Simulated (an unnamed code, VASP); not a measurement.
Au: VASP beside the unnamed code

```
Au
1.0
    -1.06459    1.71260    1.71260
     1.71260   -1.06459    1.71260
     1.71260    1.71260   -1.06459
Au
1
Direct
  0.00000 0.00000 0.00000
```

Alike in both runs: task single point; functional r2SCAN; k mesh 22 × 22 × 22; occupations gaussian, width 0.15 eV; no spin polarisation.

```csv
,VASP,unnamed code
version,VASP 6.6.1,unnamed code
potentials or method,"VASP PAW PBE potentials, release 64 (Au)","scalar-relativistic, plane waves, PAW"
plane-wave cutoff (eV),520,500
valence electrons in the cell,11,19
```

|  | VASP | unnamed code | unnamed code less VASP |
| --- | --- | --- | --- |
| gap on the k mesh at the Fermi level (eV) | none | none | - |
| pressure (GPa) | 14.3 | 13.9 | -0.42 |
| traceless stress, the component that is largest in VASP (GPa) | -1.92 | -1.89 | +0.033 |

VASP's potentials were made for PBE, not for r2SCAN. A gap of «none» marks a metal or a gap that the smearing closes. VASP's potentials hold 11 valence electrons a cell and the unnamed code's 19, so a difference there can come from the potentials and not from the codes.

Neither program's run includes spin-orbit coupling.

Cost of the runs:

- unnamed code: 21 s of wall time on 1 thread of an AMD EPYC 7R43 (Zen 3), started by `dft run input.yaml --threads 1 --pin off --max-ram 2560MiB --backend cpu --events-out ev --progress --plain --runs-dir out`.

Each time is that of a single run on a host shared with other jobs, which can slow it. A time includes anything else that the run computed. The unnamed code was a development build. These times show the scale of the cost.
